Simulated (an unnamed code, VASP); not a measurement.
## Pd12CO: VASP beside the unnamed code

The input INCAR:

```
PREC = Accurate
ENCUT = 520
EDIFF = 1E-6
ISMEAR = 0
SIGMA = 0.1
LREAL = False
LASPH = True
NELM = 120
ALGO = Normal
ISIF = 2
LWAVE = False
LCHARG = False
LDIPOL = True
IDIPOL = 3
DIPOL = 0.5 0.5 0.312
GGA = PE
NBANDS = 78
GGA_COMPAT = False
NELMDL = -8
```

File KPOINTS:

```
Automatic mesh
0
Gamma
  6 6 1
```

File POSCAR:

```
Pd12CO
1.0
    5.5751887913      0.0000000000      0.0000000000
   -2.7875943957      4.8282551242      0.0000000000
    0.0000000000      0.0000000000     22.5521225866
Pd C O
12 1 1
Direct
    0.3333333333      0.1666666667      0.1773668968
    0.3333333333      0.6666666667      0.1773668968
    0.8333333333      0.1666666667      0.1773668968
    0.8333333333      0.6666666667      0.1773668968
    0.1666666667      0.3333333333      0.2782913790
    0.1666666667      0.8333333333      0.2782913790
    0.6666666667      0.3333333333      0.2782913790
    0.6666666667      0.8333333333      0.2782913790
    0.0000000000      0.0000000000      0.3792158611
    0.0000000000      0.5000000000      0.3792158611
    0.5000000000      0.0000000000      0.3792158611
    0.5000000000      0.5000000000      0.3792158611
    0.0000000000      0.0000000000      0.5082502786
    0.1160330109     -0.1160330109      0.5215629985
```

Input for the unnamed code:

```yaml
crystal:
  lattice:
    - [5.5751887913, 0.0, 0.0]
    - [-2.7875943957, 4.8282551242, 0.0]
    - [0.0, 0.0, 22.5521225866]
  atoms:
    - { symbol: Pd, position: [0.3333333333, 0.1666666667, 0.1773668968] }
    - { symbol: Pd, position: [0.3333333333, 0.6666666667, 0.1773668968] }
    - { symbol: Pd, position: [0.8333333333, 0.1666666667, 0.1773668968] }
    - { symbol: Pd, position: [0.8333333333, 0.6666666667, 0.1773668968] }
    - { symbol: Pd, position: [0.1666666667, 0.3333333333, 0.278291379] }
    - { symbol: Pd, position: [0.1666666667, 0.8333333333, 0.278291379] }
    - { symbol: Pd, position: [0.6666666667, 0.3333333333, 0.278291379] }
    - { symbol: Pd, position: [0.6666666667, 0.8333333333, 0.278291379] }
    - { symbol: Pd, position: [0.0, 0.0, 0.3792158611] }
    - { symbol: Pd, position: [0.0, 0.5, 0.3792158611] }
    - { symbol: Pd, position: [0.5, 0.0, 0.3792158611] }
    - { symbol: Pd, position: [0.5, 0.5, 0.3792158611] }
    - { symbol: C, position: [0.0, 0.0, 0.5082502786] }
    - { symbol: O, position: [0.1160330109, -0.1160330109, 0.5215629985] }
basis:
  ecutwfc: 420
  ecutrho_ratio: 12
kpoints:
  mp_grid: { grid: [6, 6, 1] }
hamiltonian:
  xc: pbe
scf:
  occupations: { method: gaussian, width: 0.1 }
output:
  forces: true
  eigenvalues: true
efield:
  axis: 3
  dipole_correction: true
  ramp_width: 0.04
```

Alike in both runs: task single point; functional PBE; k mesh 6 × 6 × 1; occupations gaussian, width 0.1 eV; no spin polarisation.

```csv
,VASP,unnamed code
version,VASP 6.6.1,unnamed code
potentials or method,"VASP PAW PBE potentials, release 64 (Pd, C, O)","scalar-relativistic, plane waves, PAW"
plane-wave cutoff (eV),520,420
valence electrons in the cell,130,226
```

```tsv
	VASP	unnamed code	unnamed code less VASP
gap on the k mesh at the Fermi level (eV)	none	none	-
rms of the force components (eV/Å)	0.299	0.468	+0.1692
```

Atom by atom the forces differ by 0.173 eV/Å (rms over components). A gap of «none» marks a metal or a gap that the smearing closes. The functional is the same, so the differences come from potentials, cutoffs and numerics. VASP's potentials hold 130 valence electrons a cell and the unnamed code's 226, so a difference there can come from the potentials and not from the codes.

Noted on VASP's run: the standard files for N, O and F lose accuracy on very short bonds.

How long it took:

- unnamed code: 30 s of wall time on 4 threads of an Arm Neoverse V2, started by `dft run input.yaml --threads 4 --pin off --max-ram 12288MiB --backend cpu --events-out ev --progress --plain --runs-dir out`.

Each time is that of a single run on a shared host, so it is rough. A run may also have computed things that aren't shown. The unnamed code was a development build. These times show the scale of the cost.
